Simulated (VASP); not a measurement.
Write the native input for VASP 6.6.1 that does the following.

* Task: single point
* Functional: PBE
* Potentials or basis: VASP PAW PBE potentials, release 64 (Ta_pv, C, N)
* Cutoff: 600 eV
* k mesh: 3 × 3 × 3
* Occupations: gaussian, width 0.15 eV
* Spin: no spin polarisation
* Dipole correction: no
* Further INCAR settings: ALGO = Normal; EDIFF = 1e-06; NBANDS = 32

The structure of Ta2CN4 lies in POSCAR:

```
Ta2CN4
1.0
    4.6395969052      0.0000000000      0.0000000000
    0.0000000000      4.6395969052      0.0000000000
    0.0000000000      0.0000000000      3.8176587422
Ta C N
2 1 4
Direct
    0.0000000000      0.5000000000      0.5000000000
    0.5000000000      0.0000000000      0.5000000000
    0.0000000000      0.0000000000      0.0000000000
    0.8091345724      0.8091345724      0.2082681550
    0.1908654276      0.8091345724      0.7917318450
    0.1908654276      0.1908654276      0.2082681550
    0.8091345724      0.1908654276      0.7917318450
```

The cell was generated, and may not be a known phase.

These files were run (other wordings do the same):

INCAR

```
SYSTEM = Ta2CN4
PREC = Accurate ; ENCUT = 600
EDIFF = 1E-6 ; ISMEAR = 0
SIGMA = 0.15 ; LREAL = .FALSE.
LASPH = .TRUE. ; NELM = 120
ALGO = Normal ; ISIF = 2
LWAVE = .FALSE. ; LCHARG = .FALSE.
GGA = PE ; NBANDS = 32
GGA_COMPAT = .FALSE.
```

KPOINTS

```
Automatic mesh
0
G
  3 3 3
  0 0 0
```

Potentials or basis: VASP PAW PBE potentials, release 64 (Ta_pv, C, N).

Launch:

```console
$ cat potpaw_PBE.64/Ta_pv/POTCAR potpaw_PBE.64/C/POTCAR potpaw_PBE.64/N/POTCAR > POTCAR
$ mpirun -np 1 vasp_std > vasp.out
```

Results of the run:

```json
{
 "Pressure": "0.1 GPa",
 "Largest force": "0.034 eV/Å",
 "Band gap on the k mesh": "0.46 eV (least direct gap 0.79 eV)"
}
```

Caveat: the k points lie up to 0.55 Å⁻¹ apart; spin-orbit coupling is left out, which moves the levels of the heavy elements.

Run time: 28 s on 1 thread of Intel Xeon 8481C, on a shared host, peak memory 0.22 GiB.
